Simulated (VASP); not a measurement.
# ZrSe2 in VASP: single point with LDA

Aim: the single point of ZrSe2 with LDA.

Program: VASP 6.6.1. These are calculated values, not measurements. Logs are shortened: lines on timing, memory, paths and dates and some standing lists are left out, and cuts for length are marked.

### 1 The cell of the first run

The cell holds a slab with vacuum, 3 atoms: a = 3.658 Å, b = 3.658 Å, c = 24.060 Å, α = 90.00°, β = 90.00°, γ = 120.00°.

### 2 Single point, LDA

The input, INCAR:

```
SYSTEM = ZrSe2
PREC = Accurate
ENCUT = 400
EDIFF = 1E-6
ISMEAR = 0
SIGMA = 0.04
LREAL = .False.
LASPH = .True.
NELM = 120
ALGO = Normal
ISIF = 2
LWAVE = .False.
LCHARG = .True.
LDIPOL = .True.
IDIPOL = 3
DIPOL = 0.5 0.5 0.618
GGA = CA
LELF = .True.
LVHAR = .True.
LVACPOTAV = .True.
NBANDS = 19
GGA_COMPAT = .False.
NELMDL = -8
```

The input, KPOINTS:

```
regular mesh
0
Gamma
  12 12 1
  0 0 0
```

The input, POSCAR:

```
ZrSe2
1.0
    3.6575606619      0.0000000000      0.0000000000
   -1.8287803309      3.1675404491      0.0000000000
    0.0000000000      0.0000000000     24.0600000000
Se Zr
2 1
Direct
    0.3333333333      0.6666666667      0.5515246586
    0.6666666667      0.3333333333      0.6841553097
    0.0000000000      0.0000000000      0.6178835682
```

Potentials or basis: VASP PAW LDA potentials, release 64 (Se, Zr_sv).

Started as:

```bash
> cat potpaw_LDA.64/Se/POTCAR potpaw_LDA.64/Zr_sv/POTCAR > POTCAR
> mpirun -np 1 vasp_std > vasp.out
```

OUTCAR:

```text
SYSTEM = ZrSe2
   PREC = Accurate
   ENCUT = 400
   EDIFF = 1E-6
   ISMEAR = 0
   LREAL = .False.
   LASPH = .True.
   NELM = 120
   ISIF = 2
   GGA = CA
   NELMDL = -8

 ion  position               nearest neighbor table
   1  0.333  0.667  0.552-   3 2.65   3 2.65   3 2.65
   2  0.667  0.333  0.684-   3 2.65   3 2.65   3 2.65
   3  0.000  0.000  0.618-   2 2.65   2 2.65   2 2.65   1 2.65   1 2.65   1 2.65

  LATTYP: Found a hexagonal cell.
 ALAT       =     3.6575606619
 C/A-ratio  =     6.5781547387

  Lattice vectors:

 A1 = (   3.6575606619,   0.0000000000,   0.0000000000)
 A2 = (  -1.8287803309,   3.1675404491,   0.0000000000)
 A3 = (   0.0000000000,   0.0000000000,  24.0600000000)

Analysis of symmetry for initial positions (statically):
=====================================================================
 Subroutine PRICEL returns:
 Original cell was already a primitive cell.

 Routine SETGRP: Setting up the symmetry group for a
 hexagonal supercell.

 Subroutine GETGRP returns: Found  6 space group operations
 (whereof  6 operations were pure point group operations)
 out of a pool of 24 trial point group operations.

The static configuration has the point symmetry C_3v.

Analysis of symmetry for dynamics (positions and initial velocities):
=====================================================================
 Subroutine PRICEL returns:
 Original cell was already a primitive cell.

 Routine SETGRP: Setting up the symmetry group for a
 hexagonal supercell.

 Subroutine GETGRP returns: Found  6 space group operations
 (whereof  6 operations were pure point group operations)
 out of a pool of 24 trial point group operations.

The dynamic configuration has the point symmetry C_3v.

 Subroutine INISYM returns: Found  6 space group operations
 (whereof  6 operations are pure point group operations),
 and found     1 'primitive' translations

----------------------------------------------------------------------------------------

                                     Primitive cell

  volume of cell :     278.7464

  direct lattice vectors                    reciprocal lattice vectors
     3.657560662  0.000000000  0.000000000     0.273406265  0.157851181  0.000000000
    -1.828780331  3.167540449  0.000000000     0.000000000  0.315702362  0.000000000
     0.000000000  0.000000000 24.060000000     0.000000000  0.000000000  0.041562760

  length of vectors
     3.657560662  3.657560662 24.060000000     0.315702362  0.315702362  0.041562760

  position of ions in fractional coordinates (direct lattice)
     0.333333333  0.666666667  0.551524659
     0.666666667  0.333333333  0.684155310
     0.000000000  0.000000000  0.617883568

  ion indices of the primitive-cell ions
   primitive index   ion index
                 1           1
                 2           2
                 3           3

----------------------------------------------------------------------------------------

 KPOINTS: regular mesh

Automatic generation of k-mesh.
 Grid dimensions read from file:
 generate k-points for:   12   12    1

 Generating k-lattice:

  Cartesian coordinates                     Fractional coordinates (reciprocal lattice)
     0.022783855  0.013154265  0.000000000     0.083333333  0.000000000  0.000000000
     0.000000000  0.026308530  0.000000000     0.000000000  0.083333333  0.000000000
     0.000000000  0.000000000  0.041562760     0.000000000  0.000000000  1.000000000

  Length of vectors
     0.026308530  0.026308530  0.041562760

  Shift w.r.t. Gamma in fractional coordinates (k-lattice)
     0.000000000  0.000000000  0.000000000

 Subroutine IBZKPT returns following result:
 ===========================================

 Found     19 irreducible k-points:

 Following reciprocal coordinates:
            Coordinates               Weight
  0.000000  0.000000  0.000000      1.000000
  0.083333  0.000000  0.000000      6.000000
  0.166667  0.000000  0.000000      6.000000
  0.250000  0.000000  0.000000      6.000000
  0.333333  0.000000  0.000000      6.000000
  0.416667  0.000000  0.000000      6.000000
[... 11 lines left out ...]
  0.333333  0.250000  0.000000     12.000000
  0.333333  0.333333  0.000000      2.000000
   k-points           NKPTS =     19   k-points in BZ     NKDIM =     19   number of bands    NBANDS=     19
   number of dos      NEDOS =    301   number of ions     NIONS =      3
   total plane-waves  NPLWV =  92160
   dimension x,y,z NGX =    24 NGY =   24 NGZ =  160
   dimension x,y,z NGXF=    48 NGYF=   48 NGZF=  320
   ions per type =               2   1
   NGX,Y,Z   is equivalent  to a cutoff of  10.91, 10.91, 11.06 a.u.
   NGXF,Y,Z  is equivalent  to a cutoff of  21.82, 21.82, 22.11 a.u.
 SYSTEM =  ZrSe2
   PREC   = accura    normal or accurate (medium, high low for compatibility)
   ISTART =      0    job   : 0-new  1-cont  2-samecut
   ICHARG =      2    charge: 1-file 2-atom 10-const
   ISPIN  =      1    spin polarized calculation?
   LNONCOLLINEAR =      F non collinear calculations
   LSORBIT =      F    spin-orbit coupling
   LASPH  =      T    aspherical Exc in radial PAW
   ENCUT  =  400.0 eV  29.40 Ry    5.42 a.u.   5.96  5.96 39.24*2*pi/ulx,y,z
   NELM   =    120;   NELMIN=  2; NELMDL= -8     # of ELM steps
   EDIFF  = 0.1E-05   stopping-criterion for ELM
   LREAL  =      F    real-space projection
   EDIFFG = 0.1E-04   stopping-criterion for IOM
   NSW    =      0    number of steps for IOM
   IBRION =     -1    ionic relax: 0-MD 1-quasi-New 2-CG
   NFREE  =      0    steps in history (QN), initial steepest desc. (CG)
   ISIF   =      2    stress and relaxation
   ISYM   =      2    0-nonsym 1-usesym 2-fastsym
   POTIM  = 0.5000    time-step for ionic-motion
   TEBEG  =    0.0;   TEEND  =   0.0 temperature during run
   PSTRESS=    0.0 pullay stress
   NELECT =      24.0000    total number of electrons
   NUPDOWN=      -1.0000    fix difference up-down
   EMIN   =  10.00;   EMAX   =-10.00  energy-range for DOS
   EFERMI =   0.00;   METHOD = LEGACY
   ISMEAR =     0;   SIGMA  =   0.04  broadening in eV -4-tet -1-fermi 0-gaus
   EFERMI_NEDOS =   21; number of points for ismear=-14 and -15
   IALGO  =     38    algorithm
   IMIX   =      4    mixing-type and parameters
     AMIX     =   0.40;   BMIX     =  1.00
     AMIX_MAG =   1.60;   BMIX_MAG =  1.00
  volume/ion in A,a.u.               =      92.92       627.02
  Fermi-wavevector in a.u.,A,eV,Ry     =   0.722895  1.366074  7.110102  0.522578
  Thomas-Fermi vector in A             =   1.812974
   LORBIT       =      0    0 simple, 1 ext, 2 COOP (PROOUT), +10 PAW based schemes
   GGA     = CA    functional components
   LHFCALC =     F    Hartree Fock is set to
   AEXX    =    0.0000 exact exchange contribution
   IVDW    =     0    specifies the selected vdW correction
   LEPSILON=     F    determine dielectric tensor
   LRPA    =     F    only Hartree local field effects (RPA)
 non-spin polarized calculation
 Gauss-broadening in eV      SIGMA  =   0.04
  energy-cutoff  :      400.00
  volume of cell :      278.75
 maximum number of plane-waves:      5120
 NGX is ok and might be reduce to    24
   NGX = 11   NGY = 11   NGZ = 79

 dipolmoment           0.000000      0.000000      0.000018 electrons x Angstroem

 number of electron      23.9999996 magnetization

 dipolmoment           0.000000      0.000000     -0.000331 electrons x Angstroem

 Free energy of the ion-electron system (eV)
  ---------------------------------------------------
  ext. energy  EPLUGINS =         0.00000000
  ---------------------------------------------------
  free energy    TOTEN  =       -21.46198582 eV

  energy without entropy =      -21.46156936  energy(sigma->0) =      -21.46177759

 E-fermi :  -2.7682     XC(G=0):  -3.0349

 val. band max:       -2.7958999444   @ k =   0.0000   0.0000   0.0000
 cond. band min:      -2.7331963167   @ k =   0.5000   0.0000   0.0000
 fundamental gap:      0.0627036277
 Fermi energy:        -2.7681748233

 k-point     1 :       0.0000    0.0000    0.0000
  band No.  band energies     occupation
      1     -51.8786      2.00000
      2     -30.1358      2.00000
      3     -29.9768      2.00000
      4     -29.9768      2.00000
      5     -16.2234      2.00000
      6     -15.2599      2.00000
[... 11 lines left out ...]
     18       1.7622      0.00000
     19       2.3423      0.00000

 k-point     2 :       0.0833    0.0000    0.0000
  band No.  band energies     occupation
      1     -51.8772      2.00000
      2     -30.1312      2.00000
      3     -29.9959      2.00000
      4     -29.9808      2.00000
      5     -16.1508      2.00000
      6     -15.2546      2.00000
[... 11 lines left out ...]
     18       1.9589      0.00000
     19       2.4913      0.00000

 k-point     3 :       0.1667    0.0000    0.0000
  band No.  band energies     occupation
      1     -51.8734      2.00000
      2     -30.1187      2.00000
      3     -30.0473      2.00000
      4     -29.9918      2.00000
      5     -15.9481      2.00000
      6     -15.2385      2.00000
[... 11 lines left out ...]
     18       2.5367      0.00000
     19       2.8747      0.00000

 k-point     4 :       0.2500    0.0000    0.0000
  band No.  band energies     occupation
      1     -51.8681      2.00000
      2     -30.1191      2.00000
      3     -30.0990      2.00000
      4     -30.0068      2.00000
      5     -15.6648      2.00000
      6     -15.2050      2.00000
[... 11 lines left out ...]
     18       3.1041      0.00000
     19       3.4023      0.00000

 k-point     5 :       0.3333    0.0000    0.0000
  band No.  band energies     occupation
      1     -51.8629      2.00000
      2     -30.1860      2.00000
      3     -30.0830      2.00000
      4     -30.0217      2.00000
      5     -15.4173      2.00000
      6     -15.1084      2.00000
[... 11 lines left out ...]
     18       3.2260      0.00000
     19       3.8115      0.00000

 k-point     6 :       0.4167    0.0000    0.0000
  band No.  band energies     occupation
      1     -51.8590      2.00000
      2     -30.2352      2.00000
      3     -30.0702      2.00000
      4     -30.0326      2.00000
      5     -15.3262      2.00000
      6     -14.9236      2.00000
[... 11 lines left out ...]
     18       2.6742      0.00000
     19       3.1945      0.00000

 k-point     7 :       0.5000    0.0000    0.0000
  band No.  band energies     occupation
      1     -51.8576      2.00000
      2     -30.2531      2.00000
      3     -30.0655      2.00000
      4     -30.0366      2.00000
      5     -15.3098      2.00000
      6     -14.8323      2.00000
[... 11 lines left out ...]
     18       2.6066      0.00000
     19       3.1927      0.00000

 k-point     8 :       0.0833    0.0833    0.0000
  band No.  band energies     occupation
      1     -51.8746      2.00000
      2     -30.1226      2.00000
      3     -30.0302      2.00000
      4     -29.9893      2.00000
      5     -16.0128      2.00000
      6     -15.2441      2.00000
[... 146 lines left out ...]
 k-point    15 :       0.3333    0.1667    0.0000
  band No.  band energies     occupation
      1     -51.8576      2.00000
      2     -30.2168      2.00000
      3     -30.0756      2.00000
      4     -30.0643      2.00000
      5     -15.1996      2.00000
      6     -14.9569      2.00000
[... 11 lines left out ...]
     18       3.6816      0.00000
     19       4.0201      0.00000

 k-point    16 :       0.4167    0.1667    0.0000
  band No.  band energies     occupation
      1     -51.8564      2.00000
      2     -30.2286      2.00000
      3     -30.0812      2.00000
      4     -30.0619      2.00000
      5     -15.1895      2.00000
      6     -14.8743      2.00000
[... 11 lines left out ...]
     18       3.5002      0.00000
     19       3.9531      0.00000

 k-point    17 :       0.2500    0.2500    0.0000
  band No.  band energies     occupation
      1     -51.8576      2.00000
      2     -30.1993      2.00000
      3     -30.0930      2.00000
      4     -30.0649      2.00000
      5     -15.1086      2.00000
      6     -15.0525      2.00000
[... 11 lines left out ...]
     18       4.2606      0.00000
     19       4.3133      0.00000

 k-point    18 :       0.3333    0.2500    0.0000
  band No.  band energies     occupation
      1     -51.8557      2.00000
      2     -30.2012      2.00000
      3     -30.1203      2.00000
      4     -30.0598      2.00000
      5     -15.0797      2.00000
      6     -14.9390      2.00000
[... 11 lines left out ...]
     18       4.2630      0.00000
     19       4.4126      0.00000

 k-point    19 :       0.3333    0.3333    0.0000
  band No.  band energies     occupation
      1     -51.8549      2.00000
      2     -30.1665      2.00000
      3     -30.1662      2.00000
      4     -30.0577      2.00000
      5     -14.9873      2.00000
      6     -14.9810      2.00000
[... 11 lines left out ...]
     18       4.3247      0.00000
     19       5.1558      0.00000

------------------------ aborting loop because EDIFF is reached ----------------------------------------

 vacuum level on the upper side and lower side of the slab       (xc-potential included)        -0.131        -0.121

  FORCE on cell =-STRESS in cart. coord.  units (eV):
  Direction    XX          YY          ZZ          XY          YZ          ZX
  --------------------------------------------------------------------------------------
  -------------------------------------------------------------------------------------
  Total        0.8858521      0.8858521     -0.0135657      0.0000000     -0.0000000     -0.0000000
  in kB        5.0916959      5.0916959     -0.0779729      0.0000000     -0.0000000     -0.0000000
  external PRESSURE =       3.3684729 kB  Pullay stress =       0.0000000 kB

 VOLUME and BASIS-vectors are now :
 -----------------------------------------------------------------------------
  energy-cutoff  :      400.00
  volume of cell :      278.75
      direct lattice vectors                 reciprocal lattice vectors
     3.657560662  0.000000000  0.000000000     0.273406265  0.157851181  0.000000000
    -1.828780331  3.167540449  0.000000000     0.000000000  0.315702362  0.000000000
     0.000000000  0.000000000 24.060000000     0.000000000  0.000000000  0.041562760

 POSITION                                       TOTAL-FORCE (eV/Angst)
 -----------------------------------------------------------------------------------
     -0.00000      2.11169     13.26968        -0.000000     -0.000000     -0.001642
      1.82878      1.05585     16.46078        -0.000000      0.000000      0.017501
      0.00000      0.00000     14.86628         0.000000     -0.000000     -0.015860
 -----------------------------------------------------------------------------------
    total drift:                               -0.000000      0.000000      0.000049

  FREE ENERGIE OF THE ION-ELECTRON SYSTEM (eV)
  ---------------------------------------------------
  free  energy   TOTEN  =       -21.4619858227 eV

  energy  without entropy=      -21.4615693605  energy(sigma->0) =      -21.46177759

 vacuum level on the upper side and lower side of the slab         2.718         2.723
```

Run time: 98 s. Hardware: 1 thread of Intel Xeon Platinum 8259CL at 2.50GHz (Skylake/Cascade Lake), shared host; peak memory 0.26 GiB.

Results:

```
Free energy                            : -21.4620 eV
Largest force                          : 0.018 eV/Å
Band gap on the k mesh                 : 0.06 eV (least direct gap 0.96 eV)
Ionisation potential of the upper face : 5.51 eV
```

Forces in eV/Å, atoms in the order of the input:
```
Se   0.000  0.000 -0.002
Se   0.000  0.000  0.018
Zr   0.000  0.000 -0.016
```

Levels at points of the mesh, in eV from the valence-band top:
| k point | band 8 | band 9 | band 10 | band 11 | band 12 | band 13 | band 14 | band 15 | band 16 | band 17 |
| --- | --- | --- | --- | --- | --- | --- | --- | --- | --- | --- |
| (0.00, 0.00, 0.00) | -2.65 | -2.65 | -1.56 | 0.00 | 0.00 | 0.96 | 0.96 | 1.37 | 4.46 | 4.56 |
| (0.50, 0.00, 0.00) | -3.58 | -3.00 | -2.69 | -1.78 | -1.12 | 0.06 | 2.73 | 3.19 | 4.90 | 5.16 |
